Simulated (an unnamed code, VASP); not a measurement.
# One calculation of Nb, two programs

INCAR

```
SYSTEM = Nb
PREC = Accurate
ENCUT = 600
EDIFF = 1E-6
ISMEAR = 0
SIGMA = 0.1
LREAL = .False.
LASPH = .True.
NELM = 100
ALGO = Fast
ISIF = 3
LWAVE = .False.
LCHARG = .False.
GGA = PE
IBRION = 2
NSW = 100
EDIFFG = -0.01
```

File KPOINTS:

```
regular mesh
0
Gamma
  26 26 26
  0 0 0
```

POSCAR

```
Nb
1.0
   -1.4615094497      1.4615094497      2.2234734207
    1.4615094497     -1.4615094497      2.2234734207
    1.4615094497      1.4615094497     -2.2234734207
Nb
1
Direct
    0.0000000000      0.0000000000      0.0000000000
```

Input for the unnamed code:

```yaml
crystal:
  lattice:
    - [-1.4615094497, 1.4615094497, 2.2234734207]
    - [1.4615094497, -1.4615094497, 2.2234734207]
    - [1.4615094497, 1.4615094497, -2.2234734207]
  atoms:
    - { symbol: Nb, position: [0.0, 0.0, 0.0] }
basis:
  ecutwfc: 420
kpoints:
  mp_grid: { grid: [26, 26, 26] }
hamiltonian:
  xc: pbe
scf:
  occupations: { method: gaussian, width: 0.1 }
output:
  forces: true
  stress: true
  eigenvalues: true
relax:
  adjacent_minimum: "off"
  f_tol: 0.01
  max_steps: 80
  cell: { stress_tol: 0.05 }
```

Alike in both runs: task relaxation of cell and atoms; functional PBE; k mesh 26 × 26 × 26; occupations gaussian, width 0.1 eV; no spin polarisation.

|  | VASP | unnamed code |
| --- | --- | --- |
| version | VASP 6.6.1 | unnamed code |
| potentials or method | VASP PAW PBE potentials, release 64 (Nb_sv) | scalar-relativistic, plane waves, PAW |
| plane-wave cutoff (eV) | 600 | 420 |
| valence electrons in the cell | 13 | 13 |

```tsv
	VASP	unnamed code	unnamed code less VASP
gap on the k mesh at the Fermi level, each at its own relaxed structure (eV)	none	none	-
relaxed volume (Å³/atom)	18.44	18.47	+0.033
relaxed length of the cell vector where the two differ most in proportion (Å)	3.127	3.129	+0.0022
```

A gap of «none» marks a metal or a gap that the smearing closes.
